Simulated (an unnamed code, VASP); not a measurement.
One calculation of Sr, two programs

File INCAR:

```
SYSTEM = Sr
  PREC = Accurate
  ENCUT = 520
  EDIFF = 1E-6
  ISMEAR = 0
  SIGMA = 0.05
  LREAL = .False.
  LASPH = .True.
  NELM = 60
  ALGO = Fast
  ISIF = 2
  LWAVE = .False.
  LCHARG = .True.
  GGA = PE
  LELF = .True.
  LVHAR = .True.
  NBANDS = 22
```

The input KPOINTS:

```
regular mesh
0
Gamma
  10 10 4
  0 0 0
```

POSCAR

```
Sr
1.0
    3.7437411953     -2.1636345507      0.0000000000
    3.7437411953      2.1636345507      0.0000000000
   -2.5249313947      0.0000000000     10.5801523658
Sr
3
Direct
    0.0000000000      0.0000000000      0.5000000000
    0.1992350869      0.2454536131      0.1666707800
    0.7776556500      0.7776556500      0.8333292200
```

Input for the unnamed code:

```yaml
crystal:
  lattice:
    - [3.7437411953, -2.1636345507, 0.0]
    - [3.7437411953, 2.1636345507, 0.0]
    - [-2.5249313947, 0.0, 10.5801523658]
  atoms:
    - { symbol: Sr, position: [0.0, 0.0, 0.5] }
    - { symbol: Sr, position: [0.1992350869, 0.2454536131, 0.16667078] }
    - { symbol: Sr, position: [0.77765565, 0.77765565, 0.83332922] }
basis:
  ecutwfc: 420
  fft_grid_basis: typed
kpoints:
  mp_grid: { grid: [10, 10, 4] }
hamiltonian:
  xc: pbe
  pseudopotentials: { kind: paw }
scf:
  occupations: { method: gaussian, width: 0.05 }
output:
  forces: true
  stress: true
  eigenvalues: true
  bader: true
  write_density: true
  volumetric_format: npy
```

Alike in both runs: task single point; functional PBE; k mesh 10 × 10 × 4; occupations gaussian, width 0.05 eV; no spin polarisation.

```csv
,VASP,unnamed code
version,VASP 6.6.1,unnamed code
potentials or method,"VASP PAW PBE potentials, release 64 (Sr_sv)","scalar-relativistic, plane waves, PAW"
plane-wave cutoff (eV),520,420
valence electrons in the cell,30,30
```

```tsv
	VASP	unnamed code	unnamed code less VASP
gap on the k mesh at the Fermi level (eV)	none	none	-
pressure (GPa)	-0.4	-0.4	0.00
traceless stress, the component that is largest in VASP (GPa)	0.13	0.14	+0.005
rms of the force components (eV/Å)	0.013	0.013	-0.0001
```

Atom by atom the forces differ by 0.000 eV/Å (rms over components). A gap of «none» marks a metal or a gap that the smearing closes.

Run times:

|  | unnamed code | VASP |
| --- | --- | --- |
| wall time | 86 s | not given |
| run on | 1 thread | 1 core |
| processor | Arm Neoverse N1 | Intel Xeon 8259CL |
| launch command | `dft run input.yaml --threads 1 --pin off --max-ram 2560MiB --backend cpu --events-out ev --progress --plain --runs-dir out` | `mpirun -np 1 vasp_std > vasp.out` |

Each run was timed once on a shared host, so it is rough. A run may also have computed things that aren't shown. The unnamed code was a development build. These times show the scale of the cost.
